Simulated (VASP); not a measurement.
AlAs: single point with PBE+D3(BJ)

AlAs, a slab with vacuum:

```xyz
4
Lattice="4.0382 0.0000 0.0000 -2.0191 3.4972 0.0000 0.0000 0.0000 18.4173" Properties=species:S:1:pos:R:3 pbc="T T T"
Al    0.0000    2.3314    4.9586
Al    2.0191    1.1657    8.6873
As    2.0191    1.1657    4.5000
As    4.0382    0.0000    8.2286
```

This cell differs from its parent crystal: layers slid over each other.

```
Program                : VASP 6.6.1
Task                   : single point
Functional             : PBE
Dispersion             : D3(BJ)
Potentials or basis    : VASP PAW PBE potentials, release 64 (Al, As)
Cutoff                 : 400 eV
k mesh                 : 9 × 9 × 1
Occupations            : gaussian, width 0.05 eV
Spin                   : no spin polarisation
Dipole correction      : yes
Further INCAR settings : ALGO = Normal; EDIFF = 1e-06; NBANDS = 16; NELMDL = -8
```

```yaml
Largest_force: 0.142 eV/Å
Band_gap_on_the_k_mesh: 1.32 eV (least direct gap 1.50 eV)
Dispersion_energy_per_atom: -0.195 eV
```

Forces in eV/Å, atoms in the order of the input:
```
Al   0.000  0.000  0.142
Al   0.000  0.000 -0.082
As   0.000  0.000 -0.033
As   0.000  0.000 -0.027
```

Levels at points of the mesh, in eV from the valence-band top:
| k point | band 4 | band 5 | band 6 | band 7 | band 8 | band 9 | band 10 | band 11 | band 12 | band 13 |
| --- | --- | --- | --- | --- | --- | --- | --- | --- | --- | --- |
| (0.00, 0.00, 0.00) | -1.35 | -0.96 | -0.96 | -0.37 | -0.37 | 1.47 | 2.12 | 3.43 | 4.28 | 4.28 |

Run time: 29 s on 1 thread of Intel(R) Xeon(R) 6975P-C (Granite Rapids), with other jobs on the host, peak memory 0.29 GiB.

Caveat: the cell differs from its parent crystal (layers slid over each other).
